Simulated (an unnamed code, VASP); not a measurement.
Two plane-wave programs on La4ZrO

```
CELL_PARAMETERS angstrom
0.00000 4.27893 4.27893
4.27893 0.00000 4.27893
4.27893 4.27893 0.00000
ATOMIC_POSITIONS crystal
La 0.62616 0.62616 0.62616
La 0.62616 0.62616 0.12153
La 0.62616 0.12153 0.62616
La 0.12153 0.62616 0.62616
Zr 0.00000 0.00000 0.00000
O 0.75000 0.75000 0.75000
```

Alike in both runs: task relaxation of cell and atoms; functional PBE; k mesh 4 × 4 × 4; occupations gaussian, width 0.1 eV; no spin polarisation.

|  | VASP | unnamed code |
| --- | --- | --- |
| version | VASP 6.6.1 | unnamed code |
| potentials or method | VASP PAW PBE potentials, release 64 (La, Zr_sv, O), cutoff 600 eV | scalar-relativistic, plane waves, PAW |
| valence electrons in the cell | 62 | 62 |

|  | VASP | unnamed code | unnamed code less VASP |
| --- | --- | --- | --- |
| gap on the k mesh at the Fermi level, each at its own relaxed structure (eV) | none | none | - |
| relaxed volume (Å³/atom) | 37.56 | 37.69 | +0.134 |
| relaxed length of the cell vector where the two differ most in proportion (Å) | 6.831 | 6.839 | +0.0081 |

A gap of «none» marks a metal or a gap that the smearing closes.

Neither program's run includes spin-orbit coupling. Noted on VASP's run: the volume moved by over 15 %.

How long it took:

|  | VASP | unnamed code |
| --- | --- | --- |
| wall time | not given | 142 s |
| run on | 1 core | 1 thread |
| processor | AMD EPYC 7R13 | Intel Xeon at 2.5 GHz (Skylake/Cascade Lake) |
| launch command | `mpirun -np 1 vasp_std > vasp.out` | `dft run input.yaml --threads 1 --pin off --max-ram 2560MiB --backend cpu --events-out ev --progress --plain --runs-dir out` |

Each run was timed once on a host shared with other jobs, which can slow it. The unnamed code's time covers its whole relaxation, of 9 steps. The unnamed code was a development build. These times show the scale of the cost.
